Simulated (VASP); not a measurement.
# GaN (Pm-3m) in VASP: further runs

Aim: see how the results for GaN move with the level of theory and the settings. Levels: r2SCAN, HSE06, PBE-based screened hybrid with 5 % exact exchange. Tasks: single point.

Program: VASP 6.6.1. These are calculated values, not measurements. Logs are shortened: lines on timing, memory, paths and dates and some standing lists are left out, and cuts for length are marked.

### Step 1. The cell of the first run

Symmetry: Pm-3m, No. 221, cubic system. The conventional cell has a = 2.696 Å, b = 2.696 Å, c = 2.696 Å, α = 90.00°, β = 90.00°, γ = 90.00°. Ga (site symmetry m-3m) has 8 N at 2.33 Å and 6 Ga at 2.70 Å within 3.1 Å. Within 3.1 Å of N (site symmetry m-3m) lie 8 Ga at 2.33 Å and 6 N at 2.70 Å.

### Step 2. Single point, r2SCAN

POSCAR

```
GaN
1.0
    2.6955546006      0.0000000000      0.0000000000
    0.0000000000      2.6955546006      0.0000000000
    0.0000000000      0.0000000000      2.6955546006
Ga N
1 1
Direct
    0.0000000000      0.0000000000      0.0000000000
    0.5000000000      0.5000000000      0.5000000000
```

INCAR.step1

```
SYSTEM = GaN
ALGO = Normal
EDIFF = 1E-5
ENCUT = 660
GGA = PE
GGA_COMPAT = .False.
ISMEAR = 0
LASPH = .True.
LCHARG = .False.
LREAL = .False.
LWAVE = .True.
NBANDS = 16
NELM = 120
PREC = Accurate
SIGMA = 0.2
```

INCAR.step2

```
SYSTEM = GaN
ALGO = Normal
EDIFF = 1E-6
ENCUT = 660
GGA_COMPAT = .False.
ISIF = 2
ISMEAR = 0
ISTART = 1
LASPH = .True.
LCHARG = .False.
LMIXTAU = .True.
LREAL = .False.
LWAVE = .False.
METAGGA = R2SCAN
NBANDS = 16
NELM = 120
PREC = Accurate
SIGMA = 0.2
```

KPOINTS

```
k-points
0
Gamma
  6 6 6
  0 0 0
```

Potentials or basis: VASP PAW PBE potentials, release 64 (Ga_d, N).

Run with:

```sh
$ cat potpaw_PBE.64/Ga_d/POTCAR potpaw_PBE.64/N/POTCAR > POTCAR
$ cp INCAR.step1 INCAR
$ mpirun -np 1 vasp_std > vasp.out
$ cp INCAR.step2 INCAR
$ mpirun -np 1 vasp_std > vasp.out
```

OUTCAR:

```text
SYSTEM = GaN
   EDIFF = 1E-6
   ENCUT = 660
   ISIF = 2
   ISMEAR = 0
   ISTART = 1
   LASPH = .True.
   LREAL = .False.
   METAGGA = R2SCAN
   NELM = 120
   PREC = Accurate

 ion  position               nearest neighbor table
   1  0.000  0.000  0.000-   2 2.33   2 2.33   2 2.33   2 2.33   2 2.33   2 2.33   2 2.33   2 2.33

   2  0.500  0.500  0.500-   1 2.33   1 2.33   1 2.33   1 2.33   1 2.33   1 2.33   1 2.33   1 2.33

  LATTYP: Found a simple cubic cell.
 ALAT       =     2.6955546006

  Lattice vectors:

 A1 = (   2.6955546006,   0.0000000000,   0.0000000000)
 A2 = (   0.0000000000,   2.6955546006,   0.0000000000)
 A3 = (   0.0000000000,   0.0000000000,   2.6955546006)

Analysis of symmetry for initial positions (statically):
=====================================================================
 Subroutine PRICEL returns:
 Original cell was already a primitive cell.

 Routine SETGRP: Setting up the symmetry group for a
 simple cubic supercell.

 Subroutine GETGRP returns: Found 48 space group operations
 (whereof 48 operations were pure point group operations)
 out of a pool of 48 trial point group operations.

The static configuration has the point symmetry O_h .

Analysis of symmetry for dynamics (positions and initial velocities):
=====================================================================
 Subroutine PRICEL returns:
 Original cell was already a primitive cell.

 Routine SETGRP: Setting up the symmetry group for a
 simple cubic supercell.

 Subroutine GETGRP returns: Found 48 space group operations
 (whereof 48 operations were pure point group operations)
 out of a pool of 48 trial point group operations.

The dynamic configuration has the point symmetry O_h .

 Subroutine INISYM returns: Found 48 space group operations
 (whereof 48 operations are pure point group operations),
 and found     1 'primitive' translations

----------------------------------------------------------------------------------------

                                     Primitive cell

  volume of cell :      19.5859

  direct lattice vectors                    reciprocal lattice vectors
     2.695554601  0.000000000  0.000000000     0.370981170  0.000000000  0.000000000
     0.000000000  2.695554601  0.000000000     0.000000000  0.370981170  0.000000000
     0.000000000  0.000000000  2.695554601     0.000000000  0.000000000  0.370981170

  length of vectors
     2.695554601  2.695554601  2.695554601     0.370981170  0.370981170  0.370981170

  position of ions in fractional coordinates (direct lattice)
     0.000000000  0.000000000  0.000000000
     0.500000000  0.500000000  0.500000000

  ion indices of the primitive-cell ions
   primitive index   ion index
                 1           1
                 2           2

----------------------------------------------------------------------------------------

 KPOINTS: k-points

Automatic generation of k-mesh.
 Grid dimensions read from file:
 generate k-points for:    6    6    6

 Generating k-lattice:

  Cartesian coordinates                     Fractional coordinates (reciprocal lattice)
     0.061830195  0.000000000  0.000000000     0.166666667  0.000000000  0.000000000
     0.000000000  0.061830195  0.000000000     0.000000000  0.166666667  0.000000000
     0.000000000  0.000000000  0.061830195     0.000000000  0.000000000  0.166666667

  Length of vectors
     0.061830195  0.061830195  0.061830195

  Shift w.r.t. Gamma in fractional coordinates (k-lattice)
     0.000000000  0.000000000  0.000000000

 Subroutine IBZKPT returns following result:
 ===========================================

 Found     20 irreducible k-points:

 Following reciprocal coordinates:
            Coordinates               Weight
  0.000000  0.000000  0.000000      1.000000
  0.166667  0.000000  0.000000      6.000000
  0.333333  0.000000  0.000000      6.000000
  0.500000  0.000000  0.000000      3.000000
  0.166667  0.166667  0.000000     12.000000
  0.333333  0.166667  0.000000     24.000000
[... 12 lines left out ...]
  0.500000  0.500000  0.333333      6.000000
  0.500000  0.500000  0.500000      1.000000
   k-points           NKPTS =     20   k-points in BZ     NKDIM =     20   number of bands    NBANDS=     16
   number of dos      NEDOS =    301   number of ions     NIONS =      2
   total plane-waves  NPLWV =  13824
   dimension x,y,z NGX =    24 NGY =   24 NGZ =   24
   dimension x,y,z NGXF=    48 NGYF=   48 NGZF=   48
   ions per type =               1   1
   NGX,Y,Z   is equivalent  to a cutoff of  14.80, 14.80, 14.80 a.u.
   NGXF,Y,Z  is equivalent  to a cutoff of  29.60, 29.60, 29.60 a.u.
 SYSTEM =  GaN
   PREC   = accura    normal or accurate (medium, high low for compatibility)
   ISTART =      1    job   : 0-new  1-cont  2-samecut
   ICHARG =      0    charge: 1-file 2-atom 10-const
   ISPIN  =      1    spin polarized calculation?
   LNONCOLLINEAR =      F non collinear calculations
   LSORBIT =      F    spin-orbit coupling
   LASPH  =      T    aspherical Exc in radial PAW
   ENCUT  =  660.0 eV  48.51 Ry    6.96 a.u.   5.65  5.65  5.65*2*pi/ulx,y,z
   NELM   =    120;   NELMIN=  2; NELMDL=  0     # of ELM steps
   EDIFF  = 0.1E-05   stopping-criterion for ELM
   LREAL  =      F    real-space projection
   EDIFFG = 0.1E-04   stopping-criterion for IOM
   NSW    =      0    number of steps for IOM
   IBRION =     -1    ionic relax: 0-MD 1-quasi-New 2-CG
   NFREE  =      0    steps in history (QN), initial steepest desc. (CG)
   ISIF   =      2    stress and relaxation
   ISYM   =      2    0-nonsym 1-usesym 2-fastsym
   POTIM  = 0.5000    time-step for ionic-motion
   TEBEG  =    0.0;   TEEND  =   0.0 temperature during run
   PSTRESS=    0.0 pullay stress
   NELECT =      18.0000    total number of electrons
   NUPDOWN=      -1.0000    fix difference up-down
   EMIN   =  10.00;   EMAX   =-10.00  energy-range for DOS
   EFERMI =   0.00;   METHOD = LEGACY
   ISMEAR =     0;   SIGMA  =   0.20  broadening in eV -4-tet -1-fermi 0-gaus
   EFERMI_NEDOS =   21; number of points for ismear=-14 and -15
   IALGO  =     38    algorithm
   IMIX   =      4    mixing-type and parameters
     AMIX     =   0.40;   BMIX     =  1.00
     AMIX_MAG =   1.60;   BMIX_MAG =  1.00
  volume/ion in A,a.u.               =       9.79        66.09
  Fermi-wavevector in a.u.,A,eV,Ry     =   1.591662  3.007805 34.468838  2.533388
  Thomas-Fermi vector in A             =   2.690168
   LORBIT       =      0    0 simple, 1 ext, 2 COOP (PROOUT), +10 PAW based schemes
   METAGGA = R2SCAN    functional components
   LHFCALC =     F    Hartree Fock is set to
   AEXX    =    0.0000 exact exchange contribution
   IVDW    =     0    specifies the selected vdW correction
   LEPSILON=     F    determine dielectric tensor
   LRPA    =     F    only Hartree local field effects (RPA)
 non-spin polarized calculation
 Gauss-broadening in eV      SIGMA  =   0.20
  energy-cutoff  :      660.00
  volume of cell :       19.59
 maximum number of plane-waves:       768
 NGX is ok and might be reduce to    24

 number of electron      18.0000005 magnetization

 Free energy of the ion-electron system (eV)
  ---------------------------------------------------
  ext. energy  EPLUGINS =         0.00000000
  ---------------------------------------------------
  free energy    TOTEN  =       -18.28299742 eV

  energy without entropy =      -18.26079317  energy(sigma->0) =      -18.27189530

 E-fermi :   8.3725     XC(G=0): -14.1649

 val. band max:        8.2755602067   @ k =   0.5000   0.0000   0.0000
 cond. band min:       8.3742838268   @ k =   0.5000   0.1667   0.0000
 fundamental gap:      0.0987236201
 Fermi energy:         8.3725130164

 k-point     1 :       0.0000    0.0000    0.0000
  band No.  band energies     occupation
      1     -10.2159      2.00000
      2      -7.8855      2.00000
      3      -7.8855      2.00000
      4      -7.3341      2.00000
      5      -7.3341      2.00000
      6      -7.3341      2.00000
[... 8 lines left out ...]
     15      23.3107      0.00000
     16      37.0120      0.00000

 k-point     2 :       0.1667    0.0000    0.0000
  band No.  band energies     occupation
      1      -9.7692      2.00000
      2      -7.8731      2.00000
      3      -7.7994      2.00000
      4      -7.3855      2.00000
      5      -7.3855      2.00000
      6      -7.3297      2.00000
[... 8 lines left out ...]
     15      24.9291      0.00000
     16      32.2058      0.00000

 k-point     3 :       0.3333    0.0000    0.0000
  band No.  band energies     occupation
      1      -8.6045      2.00000
      2      -7.8483      2.00000
      3      -7.6282      2.00000
      4      -7.4858      2.00000
      5      -7.4858      2.00000
      6      -7.3211      2.00000
[... 8 lines left out ...]
     15      27.2695      0.00000
     16      29.9189      0.00000

 k-point     4 :       0.5000    0.0000    0.0000
  band No.  band energies     occupation
      1      -7.8359      2.00000
      2      -7.6607      2.00000
      3      -7.6206      2.00000
      4      -7.5348      2.00000
      5      -7.5348      2.00000
      6      -7.3168      2.00000
[... 8 lines left out ...]
     15      23.8047      0.00000
     16      34.2173      0.00000
[... 248 lines left out ...]
 k-point    18 :       0.5000    0.3333    0.3333
  band No.  band energies     occupation
      1      -8.1081      2.00000
      2      -7.7626      2.00000
      3      -7.6848      2.00000
      4      -7.3616      2.00000
      5      -7.2502      2.00000
      6      -4.7592      2.00000
[... 8 lines left out ...]
     15      28.2621      0.00000
     16      29.1827      0.00000

 k-point    19 :       0.5000    0.5000    0.3333
  band No.  band energies     occupation
      1      -8.0507      2.00000
      2      -7.7582      2.00000
      3      -7.7582      2.00000
      4      -7.3042      2.00000
      5      -7.1785      2.00000
      6      -4.5082      2.00000
[... 8 lines left out ...]
     15      29.3068      0.00000
     16      29.3068      0.00000

 k-point    20 :       0.5000    0.5000    0.5000
  band No.  band energies     occupation
      1      -7.8446      2.00000
      2      -7.8446      2.00000
      3      -7.8446      2.00000
      4      -7.1762      2.00000
      5      -7.1762      2.00000
      6      -4.4822      2.00000
[... 8 lines left out ...]
     15      29.5974      0.00000
     16      29.5974      0.00000

------------------------ aborting loop because EDIFF is reached ----------------------------------------

  FORCE on cell =-STRESS in cart. coord.  units (eV):
  Direction    XX          YY          ZZ          XY          YZ          ZX
  --------------------------------------------------------------------------------------
  -------------------------------------------------------------------------------------
  Total        0.1404717      0.1404717      0.1404717     -0.0000000      0.0000000      0.0000000
  in kB       11.4909273     11.4909273     11.4909273     -0.0000000      0.0000000      0.0000000
  external PRESSURE =      11.4909273 kB  Pullay stress =       0.0000000 kB

 VOLUME and BASIS-vectors are now :
 -----------------------------------------------------------------------------
  energy-cutoff  :      660.00
  volume of cell :       19.59
      direct lattice vectors                 reciprocal lattice vectors
     2.695554601  0.000000000  0.000000000     0.370981170  0.000000000  0.000000000
     0.000000000  2.695554601  0.000000000     0.000000000  0.370981170  0.000000000
     0.000000000  0.000000000  2.695554601     0.000000000  0.000000000  0.370981170

 POSITION                                       TOTAL-FORCE (eV/Angst)
 -----------------------------------------------------------------------------------
      0.00000      0.00000      0.00000         0.000000      0.000000      0.000000
      1.34778      1.34778      1.34778         0.000000      0.000000      0.000000
 -----------------------------------------------------------------------------------
    total drift:                                0.000000      0.000000     -0.000000

  FREE ENERGIE OF THE ION-ELECTRON SYSTEM (eV)
  ---------------------------------------------------
  free  energy   TOTEN  =       -18.2829974184 eV

  energy  without entropy=      -18.2607931747  energy(sigma->0) =      -18.27189530
```

Run time: 54 s. Hardware: 1 thread of Intel Xeon 8259CL, shared host; peak memory 0.15 GiB.

What came out:

```
Free energy            : -18.2830 eV
Pressure               : 1.1 GPa
Band gap on the k mesh : zero (bands 9 and 10 overlap by 1.49 eV)
```

Caveat: the k points lie up to 0.39 Å⁻¹ apart, too coarse for converged energies and pressures of a metal; the structure was generated, so it needn't be the stable form of GaN; the PAW data sets were made with another functional, which shifts forces and pressure a little.

### Step 3. Single point, HSE06

POSCAR is that of step 2.

INCAR.step1

```
SYSTEM = GaN
PREC     = Accurate       ! precision mode
ENCUT    = 520            ! plane-wave cutoff, eV
EDIFF    = 1E-5           ! SCF threshold, eV
ISMEAR   = -1             ! smearing method
SIGMA    = 0.02           ! smearing width, eV
LREAL    = .False.        ! projectors in reciprocal space
LASPH    = .True.         ! aspherical terms in the spheres
NELM     = 120            ! most SCF steps
ALGO     = Normal         ! electronic algorithm
ISIF     = 2              ! what is computed and relaxed
LWAVE    = .True.         ! write WAVECAR
LCHARG   = .False.        ! write CHGCAR
GGA      = PE             ! functional
NBANDS   = 16             ! bands
GGA_COMPAT= .False.
```

INCAR.step2

```
SYSTEM = GaN
PREC     = Accurate       ! precision mode
ENCUT    = 520            ! plane-wave cutoff, eV
EDIFF    = 1E-6           ! SCF threshold, eV
ISMEAR   = -1             ! smearing method
SIGMA    = 0.02           ! smearing width, eV
LREAL    = .False.        ! projectors in reciprocal space
LASPH    = .True.         ! aspherical terms in the spheres
NELM     = 120            ! most SCF steps
ALGO     = Normal         ! electronic algorithm
ISIF     = 2              ! what is computed and relaxed
LWAVE    = .False.        ! write WAVECAR
LCHARG   = .False.        ! write CHGCAR
GGA      = PE             ! functional
LHFCALC  = .True.         ! exact exchange
HFSCREEN = 0.2079         ! screening, 1/A
PRECFOCK = Normal       
ISTART   = 1            
NBANDS   = 16             ! bands
GGA_COMPAT= .False.
```

KPOINTS

```
Automatic mesh
0
Gamma
  4 4 4
  0 0 0
```

Potentials or basis: VASP PAW PBE potentials, release 64 (Ga_d, N).

Run with:

```sh
$ cat potpaw_PBE.64/Ga_d/POTCAR potpaw_PBE.64/N/POTCAR > POTCAR
$ cp INCAR.step1 INCAR
$ mpirun -np 1 vasp_std > vasp.out
$ cp INCAR.step2 INCAR
$ mpirun -np 1 vasp_std > vasp.out
```

OUTCAR:

```text
SYSTEM = GaN
   PREC = Accurate
   ENCUT = 520
   EDIFF = 1E-6
   ISMEAR = -1
   LREAL = .False.
   LASPH = .True.
   NELM = 120
   ISIF = 2
   GGA = PE
   LHFCALC = .True.
   HFSCREEN = 0.2079
   PRECFOCK = Normal
   ISTART = 1

 ion  position               nearest neighbor table
   1  0.000  0.000  0.000-   2 2.33   2 2.33   2 2.33   2 2.33   2 2.33   2 2.33   2 2.33   2 2.33

   2  0.500  0.500  0.500-   1 2.33   1 2.33   1 2.33   1 2.33   1 2.33   1 2.33   1 2.33   1 2.33

  LATTYP: Found a simple cubic cell.
[... 372 lines left out ...]

  FORCE on cell =-STRESS in cart. coord.  units (eV):
  Direction    XX          YY          ZZ          XY          YZ          ZX
  --------------------------------------------------------------------------------------
  -------------------------------------------------------------------------------------
  Total        0.0137839      0.0137839      0.0137839      0.0000000      0.0000000     -0.0000000
  in kB        1.1275565      1.1275565      1.1275565      0.0000000      0.0000000     -0.0000000
  external PRESSURE =       1.1275565 kB  Pullay stress =       0.0000000 kB

 VOLUME and BASIS-vectors are now :
 -----------------------------------------------------------------------------
  energy-cutoff  :      520.00
  volume of cell :       19.59
      direct lattice vectors                 reciprocal lattice vectors
     2.695554601  0.000000000  0.000000000     0.370981170  0.000000000  0.000000000
     0.000000000  2.695554601  0.000000000     0.000000000  0.370981170  0.000000000
     0.000000000  0.000000000  2.695554601     0.000000000  0.000000000  0.370981170

 POSITION                                       TOTAL-FORCE (eV/Angst)
 -----------------------------------------------------------------------------------
      0.00000      0.00000      0.00000         0.000000      0.000000      0.000000
      1.34778      1.34778      1.34778         0.000000      0.000000      0.000000
 -----------------------------------------------------------------------------------
    total drift:                                0.000004      0.000003      0.000003

  FREE ENERGIE OF THE ION-ELECTRON SYSTEM (eV)
  ---------------------------------------------------
  free  energy   TOTEN  =       -11.0828087861 eV

  energy  without entropy=      -11.0777148289  energy(sigma->0) =      -11.08026181
```

OSZICAR.step1:

```text
N       E                     dE             d eps       ncg     rms          rms(c)
DAV:   1     0.724415789240E+02    0.72442E+02   -0.93179E+03   360   0.214E+03
DAV:   2    -0.661313144525E+01   -0.79055E+02   -0.73411E+02   384   0.306E+02
DAV:   3    -0.104797938352E+02   -0.38667E+01   -0.38376E+01   328   0.595E+01
DAV:   4    -0.105161384078E+02   -0.36345E-01   -0.36341E-01   392   0.602E+00
DAV:   5    -0.105165166345E+02   -0.37823E-03   -0.37823E-03   336   0.567E-01    0.695E+00
DAV:   6    -0.906218678367E+01    0.14543E+01   -0.37580E+00   440   0.389E+01    0.252E+00
DAV:   7    -0.899974525555E+01    0.62442E-01   -0.24164E-01   344   0.812E+00    0.140E+00
DAV:   8    -0.898924180448E+01    0.10503E-01   -0.12652E-01   320   0.349E+00    0.809E-01
DAV:   9    -0.898066603106E+01    0.85758E-02   -0.19169E-02   408   0.245E+00    0.187E-01
DAV:  10    -0.898114585394E+01   -0.47982E-03   -0.31866E-03   440   0.593E-01    0.209E-01
DAV:  11    -0.898083653725E+01    0.30932E-03   -0.54190E-04   448   0.325E-01    0.554E-02
DAV:  12    -0.898082746062E+01    0.90766E-05   -0.58829E-05   368   0.607E-02
   1 F= -.89808275E+01 E0= -.89782779E+01  d E =-.509910E-02
```

Run time: 5.4 min. Hardware: 1 thread of Intel Xeon 8259CL, shared host; peak memory 0.23 GiB.

Results:

* Free energy: -11.0828 eV
* Pressure: 0.1 GPa
* Band gap on the k mesh: zero (bands 9 and 10 overlap by 1.35 eV)

Caveat: the k points lie up to 0.58 Å⁻¹ apart, too coarse for converged energies and pressures of a metal; the structure was generated, so it needn't be the stable form of GaN; the PAW data sets were made with another functional, which shifts forces and pressure a little.

[end of part 1 of 2]

The gap in the log of VASP goes by the Fermi energy; the results here count the filled bands.